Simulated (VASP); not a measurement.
SnO2:

```
Sn O
1.0
     1.61709    0.93363    4.80059
    -1.61709    0.93363    4.80059
     0.00000   -1.86726    4.80059
Sn O
1 2
Direct
  0.50000 0.50000 0.50000
  0.76283 0.76283 0.76283
  0.23717 0.23717 0.23717
```

```yaml
Program: VASP 6.6.1
Task: relaxation of cell and atoms
Functional: RPBE
Potentials_or_basis: VASP PAW PBE potentials, release 64 (Sn_d, O)
Cutoff: 600 eV
k_mesh: 10 × 10 × 10
Occupations: fermi-dirac, width 0.05 eV
Spin: no spin polarisation
```

At the start: pressure 3.0 GPa; volume 14.50 Å³/atom.

**Question.** How do energy, volume and symmetry change on relaxing?

**Answer.** Over 18 steps the energy falls by 10.0 meV/atom and the volume is 16.57 Å³/atom (+14.3 %); space group R-3m (No. 166, to 0.1 Å) before and after.

The path:
| step | energy change (eV) | largest force (eV/Å) | pressure (GPa) | volume (Å³) |
| --- | --- | --- | --- | --- |
| 1 | 0.0000 | 0.0857 | 2.99 | 43.49 |
| 2 | 0.0013 | 0.3343 | -2.68 | 45.21 |
| 3 | -0.0078 | 0.1226 | 0.13 | 44.30 |
| 4 | -0.0093 | 0.0954 | 0.14 | 44.46 |
| 5 | -0.0126 | 0.0143 | 0.18 | 44.93 |
| 6 | -0.0136 | 0.1498 | 0.22 | 45.88 |
| 7 | -0.0140 | 0.1008 | 0.18 | 45.59 |
| 8 | -0.0150 | 0.0963 | 0.19 | 45.71 |
| 9 | -0.0176 | 0.0846 | 0.11 | 46.08 |
| 10 | -0.0221 | 0.0615 | 0.02 | 46.83 |
| 11 | -0.0279 | 0.0234 | -0.04 | 48.31 |
| 12 | -0.0278 | 0.0219 | 0.00 | 51.24 |
| 13 | -0.0299 | 0.0199 | 0.09 | 49.63 |
| 14 | -0.0300 | 0.0129 | 0.05 | 49.90 |
| 15 | -0.0300 | 0.0153 | 0.05 | 49.81 |
| 16 | -0.0300 | 0.0172 | 0.05 | 49.73 |
| 17 | -0.0300 | 0.0085 | -0.10 | 49.72 |
| 18 | -0.0300 | 0.0053 | -0.02 | 49.72 |

Final structure:
```cif
data_structure
_symmetry_space_group_name_H-M 'P 1'
_symmetry_Int_Tables_number 1
_cell_length_a 5.7355
_cell_length_b 5.7355
_cell_length_c 5.7355
_cell_angle_alpha 32.971
_cell_angle_beta 32.971
_cell_angle_gamma 32.971
_cell_volume 49.72
loop_
_atom_site_label
_atom_site_type_symbol
_atom_site_fract_x
_atom_site_fract_y
_atom_site_fract_z
_atom_site_occupancy
Sn1 Sn 0.50000 0.50000 0.50000 1
O1 O 0.77064 0.77064 0.77064 1
O2 O 0.22936 0.22936 0.22936 1
```

Caveat: the PAW data sets were made with another functional, which shifts forces and pressure a little.

Cost: the RPBE cell relaxation behind this (3 atoms in its input) took 20 min (wall time) on one MPI rank of Intel Xeon 6975P-C (Granite Rapids). The command was `mpirun -np 1 vasp_std > vasp.out`. The host was shared with other jobs, which can slow a run.
